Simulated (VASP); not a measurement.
# KI (Fm-3m) in VASP: notebook

Runs on KI. Level: PBE. Tasks: single point.

Program: VASP 6.6.1. These are calculated values, not measurements. Logs are shortened: lines on timing, memory, paths and dates and some standing lists are left out, and cuts for length are marked.

### 1 The cell of the first run

It takes space group Fm-3m (No. 225, cubic). Conventional cell: a = 6.561 Å, b = 6.561 Å, c = 6.561 Å, α = 90.00°, β = 90.00°, γ = 90.00°. K (site symmetry m-3m) has 6 I at 3.28 Å within 4.3 Å. I (site symmetry m-3m) has 6 K at 3.28 Å within 4.3 Å.

### 2 Single point, PBE (Br replaced by I, lengths x 1.035, strained)

Input file INCAR:

```
SYSTEM = KI
PREC = Accurate
ENCUT = 500
EDIFF = 1E-6
ISMEAR = 0
SIGMA = 0.1
LREAL = .FALSE.
LASPH = .TRUE.
NELM = 120
ALGO = Normal
ISIF = 2
LWAVE = .FALSE.
LCHARG = .TRUE.
GGA = PE
LELF = .TRUE.
LVHAR = .TRUE.
NBANDS = 15
GGA_COMPAT = .FALSE.
```

Input file KPOINTS:

```
regular mesh
0
G
  6 6 6
  0 0 0
```

Input file POSCAR:

```
KI
1.0
    0.0000000000      3.2807089765      3.2807089765
    3.2807089765      0.0000000000      3.2807089765
    3.2807089765      3.2807089765      0.0000000000
K I
1 1
Direct
    0.0000000000      0.0000000000      0.0000000000
    0.5000000000      0.5000000000      0.5000000000
```

Potentials or basis: VASP PAW PBE potentials, release 64 (K_sv, I).

Started as:

```sh
$ cat potpaw_PBE.64/K_sv/POTCAR potpaw_PBE.64/I/POTCAR > POTCAR
$ mpirun -np 1 vasp_std > vasp.out
```

OUTCAR:

```text
SYSTEM = KI
   PREC = Accurate
   ENCUT = 500
   EDIFF = 1E-6
   ISMEAR = 0
   LREAL = .FALSE.
   LASPH = .TRUE.
   NELM = 120
   ISIF = 2
   GGA = PE

 ion  position               nearest neighbor table
   1  0.000  0.000  0.000-   2 3.28   2 3.28   2 3.28   2 3.28   2 3.28   2 3.28
   2  0.500  0.500  0.500-   1 3.28   1 3.28   1 3.28   1 3.28   1 3.28   1 3.28

  LATTYP: Found a face centered cubic cell.
 ALAT       =     6.5614179530

  Lattice vectors:

 A1 = (   0.0000000000,   3.2807089765,   3.2807089765)
 A2 = (   3.2807089765,   0.0000000000,   3.2807089765)
 A3 = (   3.2807089765,   3.2807089765,   0.0000000000)

Analysis of symmetry for initial positions (statically):
=====================================================================
 Subroutine PRICEL returns:
 Original cell was already a primitive cell.

 Routine SETGRP: Setting up the symmetry group for a
 face centered cubic supercell.

 Subroutine GETGRP returns: Found 48 space group operations
 (whereof 48 operations were pure point group operations)
 out of a pool of 48 trial point group operations.

The static configuration has the point symmetry O_h .

Analysis of symmetry for dynamics (positions and initial velocities):
=====================================================================
 Subroutine PRICEL returns:
 Original cell was already a primitive cell.

 Routine SETGRP: Setting up the symmetry group for a
 face centered cubic supercell.

 Subroutine GETGRP returns: Found 48 space group operations
 (whereof 48 operations were pure point group operations)
 out of a pool of 48 trial point group operations.

The dynamic configuration has the point symmetry O_h .

 Subroutine INISYM returns: Found 48 space group operations
 (whereof 48 operations are pure point group operations),
 and found     1 'primitive' translations

----------------------------------------------------------------------------------------

                                     Primitive cell

  volume of cell :      70.6209

  direct lattice vectors                    reciprocal lattice vectors
     0.000000000  3.280708977  3.280708977    -0.152406082  0.152406082  0.152406082
     3.280708977  0.000000000  3.280708977     0.152406082 -0.152406082  0.152406082
     3.280708977  3.280708977  0.000000000     0.152406082  0.152406082 -0.152406082

  length of vectors
     4.639623129  4.639623129  4.639623129     0.263975077  0.263975077  0.263975077

  position of ions in fractional coordinates (direct lattice)
     0.000000000  0.000000000  0.000000000
     0.500000000  0.500000000  0.500000000

  ion indices of the primitive-cell ions
[... 79 lines left out ...]
   EMIN   =  10.00;   EMAX   =-10.00  energy-range for DOS
   EFERMI =   0.00;   METHOD = LEGACY
   ISMEAR =     0;   SIGMA  =   0.10  broadening in eV -4-tet -1-fermi 0-gaus
   EFERMI_NEDOS =   21; number of points for ismear=-14 and -15
   IALGO  =     38    algorithm
   IMIX   =      4    mixing-type and parameters
     AMIX     =   0.40;   BMIX     =  1.00
     AMIX_MAG =   1.60;   BMIX_MAG =  1.00
  volume/ion in A,a.u.               =      35.31       238.29
  Fermi-wavevector in a.u.,A,eV,Ry     =   0.998015  1.885975 13.551868  0.996034
  Thomas-Fermi vector in A             =   2.130210
   LORBIT       =      0    0 simple, 1 ext, 2 COOP (PROOUT), +10 PAW based schemes
   GGA     = PE    functional components
   LHFCALC =     F    Hartree Fock is set to
   AEXX    =    0.0000 exact exchange contribution
   IVDW    =     0    specifies the selected vdW correction
   LEPSILON=     F    determine dielectric tensor
   LRPA    =     F    only Hartree local field effects (RPA)
 non-spin polarized calculation
 Gauss-broadening in eV      SIGMA  =   0.10
  energy-cutoff  :      500.00
  volume of cell :       70.62
 maximum number of plane-waves:      1820
 NGX is ok and might be reduce to    36

 number of electron      16.0000001 magnetization

 Free energy of the ion-electron system (eV)
  ---------------------------------------------------
  ext. energy  EPLUGINS =         0.00000000
  ---------------------------------------------------
  free energy    TOTEN  =        -5.26553941 eV

  energy without entropy =       -5.26553941  energy(sigma->0) =       -5.26553941

 E-fermi :   1.4451     XC(G=0):  -8.0885

 val. band max:        0.9377341514   @ k =   0.0000   0.0000   0.0000
 cond. band min:       5.3811304269   @ k =   0.5000   0.5000   0.0000
 fundamental gap:      4.4433962755
 Fermi energy:         1.4450622405

 k-point     1 :       0.0000    0.0000    0.0000
  band No.  band energies     occupation
      1     -27.2707      2.00000
      2     -10.7934      2.00000
      3     -10.7934      2.00000
      4     -10.7934      2.00000
      5      -9.9880      2.00000
      6       0.9377      2.00000
      7       0.9377      2.00000
      8       0.9377      2.00000
      9       5.5024      0.00000
     10       7.2367      0.00000
     11       7.2367      0.00000
     12       7.2367      0.00000
     13       8.1212      0.00000
     14       8.1212      0.00000
[... 257 lines left out ...]
      2     -10.9497      2.00000
      3     -10.8954      2.00000
      4     -10.8590      2.00000
      5      -9.5597      2.00000
      6      -0.2766      2.00000
      7       0.1150      2.00000
      8       0.1403      2.00000
      9       6.3635      0.00000
     10       7.9116      0.00000
     11       8.6649      0.00000
     12       9.8588      0.00000
     13      10.0726      0.00000
     14      11.0537      0.00000
     15      11.9061      0.00000

------------------------ aborting loop because EDIFF is reached ----------------------------------------

  FORCE on cell =-STRESS in cart. coord.  units (eV):
  Direction    XX          YY          ZZ          XY          YZ          ZX
  --------------------------------------------------------------------------------------
  -------------------------------------------------------------------------------------
  Total        2.4680170      2.4680170      2.4680170      0.0000000      0.0000000      0.0000000
  in kB       55.9919521     55.9919521     55.9919521      0.0000000      0.0000000      0.0000000
  external PRESSURE =      55.9919521 kB  Pullay stress =       0.0000000 kB

 VOLUME and BASIS-vectors are now :
 -----------------------------------------------------------------------------
  energy-cutoff  :      500.00
  volume of cell :       70.62
      direct lattice vectors                 reciprocal lattice vectors
     0.000000000  3.280708977  3.280708977    -0.152406082  0.152406082  0.152406082
     3.280708977  0.000000000  3.280708977     0.152406082 -0.152406082  0.152406082
     3.280708977  3.280708977  0.000000000     0.152406082  0.152406082 -0.152406082

 POSITION                                       TOTAL-FORCE (eV/Angst)
 -----------------------------------------------------------------------------------
      0.00000      0.00000      0.00000         0.000000     -0.000000      0.000000
      3.28071      3.28071      3.28071        -0.000000      0.000000     -0.000000
 -----------------------------------------------------------------------------------
    total drift:                                0.000000      0.000000      0.000000

  FREE ENERGIE OF THE ION-ELECTRON SYSTEM (eV)
  ---------------------------------------------------
  free  energy   TOTEN  =        -5.2655394092 eV

  energy  without entropy=       -5.2655394092  energy(sigma->0) =       -5.26553941
```

Wall time 31 s (1 thread of Intel Xeon 8259CL, shared host); peak memory 0.21 GiB.

Results:

```
Free energy            : -5.2655 eV
Pressure               : 5.6 GPa
Band gap on the k mesh : 4.44 eV (least direct gap 4.56 eV)
```

Caveat: the cell differs from its parent crystal (Br replaced by I, lengths x 1.035, strained); the cell stands under pressure; spin-orbit coupling is left out, which moves the levels of the heavy elements.

### 3 Single point, PBE (Br replaced by I, lengths x 1.035, strained)

Input file INCAR:

```
SYSTEM = KI
  PREC = Accurate
  ENCUT = 500
  EDIFF = 1E-6
  ISMEAR = 0
  SIGMA = 0.02
  LREAL = .FALSE.
  LASPH = .TRUE.
  NELM = 120
  ALGO = Normal
  ISIF = 2
  LWAVE = .FALSE.
  LCHARG = .FALSE.
  GGA = PE
  NBANDS = 15
  GGA_COMPAT = .FALSE.
```

Input file KPOINTS:

```
Automatic mesh
0
G
  6 6 6
  0 0 0
```

POSCAR is that of step 2.

Potentials or basis: VASP PAW PBE potentials, release 64 (K_sv, I).

Started as:

```sh
$ cat potpaw_PBE.64/K_sv/POTCAR potpaw_PBE.64/I/POTCAR > POTCAR
$ mpirun -np 1 vasp_std > vasp.out
```

OUTCAR:

```text
SYSTEM = KI
   PREC = Accurate
   ENCUT = 500
   EDIFF = 1E-6
   ISMEAR = 0
   LREAL = .FALSE.
   LASPH = .TRUE.
   NELM = 120
   ISIF = 2
   GGA = PE

 ion  position               nearest neighbor table
   1  0.000  0.000  0.000-   2 3.28   2 3.28   2 3.28   2 3.28   2 3.28   2 3.28
   2  0.500  0.500  0.500-   1 3.28   1 3.28   1 3.28   1 3.28   1 3.28   1 3.28

  LATTYP: Found a face centered cubic cell.
 ALAT       =     6.5614179530

  Lattice vectors:

 A1 = (   0.0000000000,   3.2807089765,   3.2807089765)
 A2 = (   3.2807089765,   0.0000000000,   3.2807089765)
 A3 = (   3.2807089765,   3.2807089765,   0.0000000000)

Analysis of symmetry for initial positions (statically):
=====================================================================
 Subroutine PRICEL returns:
 Original cell was already a primitive cell.

 Routine SETGRP: Setting up the symmetry group for a
 face centered cubic supercell.

 Subroutine GETGRP returns: Found 48 space group operations
 (whereof 48 operations were pure point group operations)
 out of a pool of 48 trial point group operations.

The static configuration has the point symmetry O_h .

Analysis of symmetry for dynamics (positions and initial velocities):
[... 169 lines left out ...]
     10       7.2367      0.00000
     11       7.2367      0.00000
     12       7.2367      0.00000
     13       8.1212      0.00000
     14       8.1212      0.00000
[... 257 lines left out ...]
      2     -10.9497      2.00000
      3     -10.8954      2.00000
      4     -10.8590      2.00000
      5      -9.5597      2.00000
      6      -0.2766      2.00000
      7       0.1150      2.00000
      8       0.1403      2.00000
      9       6.3635      0.00000
     10       7.9116      0.00000
     11       8.6649      0.00000
     12       9.8588      0.00000
     13      10.0726      0.00000
     14      11.0537      0.00000
     15      11.9061      0.00000

------------------------ aborting loop because EDIFF is reached ----------------------------------------

  FORCE on cell =-STRESS in cart. coord.  units (eV):
  Direction    XX          YY          ZZ          XY          YZ          ZX
  --------------------------------------------------------------------------------------
  -------------------------------------------------------------------------------------
  Total        2.4680170      2.4680170      2.4680170      0.0000000      0.0000000      0.0000000
  in kB       55.9919522     55.9919522     55.9919522      0.0000000      0.0000000      0.0000000
  external PRESSURE =      55.9919522 kB  Pullay stress =       0.0000000 kB

 VOLUME and BASIS-vectors are now :
 -----------------------------------------------------------------------------
  energy-cutoff  :      500.00
  volume of cell :       70.62
      direct lattice vectors                 reciprocal lattice vectors
     0.000000000  3.280708977  3.280708977    -0.152406082  0.152406082  0.152406082
     3.280708977  0.000000000  3.280708977     0.152406082 -0.152406082  0.152406082
     3.280708977  3.280708977  0.000000000     0.152406082  0.152406082 -0.152406082

 POSITION                                       TOTAL-FORCE (eV/Angst)
 -----------------------------------------------------------------------------------
      0.00000      0.00000      0.00000        -0.000000      0.000000     -0.000000
      3.28071      3.28071      3.28071         0.000000      0.000000      0.000000
 -----------------------------------------------------------------------------------
    total drift:                                0.000000      0.000000      0.000000

  FREE ENERGIE OF THE ION-ELECTRON SYSTEM (eV)
  ---------------------------------------------------
  free  energy   TOTEN  =        -5.2655394091 eV

  energy  without entropy=       -5.2655394091  energy(sigma->0) =       -5.26553941
```

OSZICAR:

```text
N       E                     dE             d eps       ncg     rms          rms(c)
DAV:   1     0.906031446198E+02    0.90603E+02   -0.65514E+03   480   0.900E+02
DAV:   2    -0.429821407379E+00   -0.91033E+02   -0.84998E+02   621   0.221E+02
DAV:   3    -0.508590379332E+01   -0.46561E+01   -0.46335E+01   641   0.438E+01
DAV:   4    -0.532367293118E+01   -0.23777E+00   -0.23767E+00   754   0.867E+00
DAV:   5    -0.532496190416E+01   -0.12890E-02   -0.12889E-02   669   0.714E-01    0.499E+00
DAV:   6    -0.526370467488E+01    0.61257E-01   -0.69518E-02   578   0.170E+00    0.342E+00
DAV:   7    -0.526381696375E+01   -0.11229E-03   -0.10717E-01   627   0.188E+00    0.732E-01
DAV:   8    -0.526507670431E+01   -0.12597E-02   -0.13141E-02   550   0.839E-01    0.164E-01
DAV:   9    -0.526536105650E+01   -0.28435E-03   -0.55306E-04   593   0.154E-01    0.760E-02
DAV:  10    -0.526552388935E+01   -0.16283E-03   -0.15327E-04   592   0.688E-02    0.273E-02
DAV:  11    -0.526553971534E+01   -0.15826E-04   -0.20256E-05   585   0.312E-02    0.169E-02
DAV:  12    -0.526553940908E+01    0.30627E-06   -0.29492E-06   634   0.125E-02
   1 F= -.52655394E+01 E0= -.52655394E+01  d E =-.189497E-15
```

Wall time 28 s (1 thread of Intel Xeon 8259CL, shared host); peak memory 0.21 GiB.

What came out:

| Quantity | Value |
| --- | --- |
| Free energy | -5.2655 eV |
| Pressure | 5.6 GPa |
| Band gap on the k mesh | 4.44 eV (least direct gap 4.56 eV) |

Levels at points of the mesh, in eV from the valence-band top:
```
           k point  band 6  band 7  band 8  band 9  band 10  band 11
(0.00, 0.00, 0.00)    0.00    0.00    0.00    4.56     6.30     6.30
(0.50, 0.00, 0.00)   -1.92   -0.58   -0.58    5.71     8.21     8.58
(0.50, 0.50, 0.00)   -1.37   -0.50   -0.50    4.44     6.30     8.25
```

Caveat: the cell differs from its parent crystal (Br replaced by I, lengths x 1.035, strained); the cell stands under pressure; spin-orbit coupling is left out, which moves the levels of the heavy elements. A k mesh can miss the band edges.
